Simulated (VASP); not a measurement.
Here is a VASP 6.6.1 calculation.

INCAR

```
SYSTEM = Th2N
ALGO = Normal
EDIFF = 1E-6
ENCUT = 520
GGA = PS
ISIF = 2
ISMEAR = 0
LASPH = .True.
LCHARG = .False.
LREAL = .False.
LWAVE = .False.
NBANDS = 22
NELM = 100
PREC = Accurate
SIGMA = 0.05
```

The input KPOINTS:

```
k-points
0
Gamma
  10 10 10
  0 0 0
```

The input POSCAR:

```
Th2N
1.0
    0.0000000000      3.1410632723      3.1410632723
    3.1410632723      0.0000000000      3.1410632723
    3.1410632723      3.1410632723      0.0000000000
Th N
2 1
Direct
    0.2500000000      0.2500000000      0.2500000000
    0.7500000000      0.7500000000      0.7500000000
    0.0000000000      0.0000000000      0.0000000000
```

Potentials or basis: VASP PAW PBE potentials, release 64 (Th, N).

Launch:

```console
$ cat potpaw_PBE.64/Th/POTCAR potpaw_PBE.64/N/POTCAR > POTCAR
$ mpirun -np 1 vasp_std > vasp.out
```

Problem. Predict the pressure.

Solution. 0.8 GPa.

Problem. What does it give for the band gap on the k mesh?

Solution. Zero (an odd number of electrons rules out a gap without spin polarisation).

Caveat: the PAW data sets were made with another functional, which shifts forces and pressure a little; spin-orbit coupling is left out, which moves the levels of the heavy elements.

Time and hardware: the PBEsol single point behind this (3 atoms in its input) needed 46 s on one MPI rank of Intel Xeon 6975P-C (Granite Rapids). The host was shared with other jobs, which can slow a run.
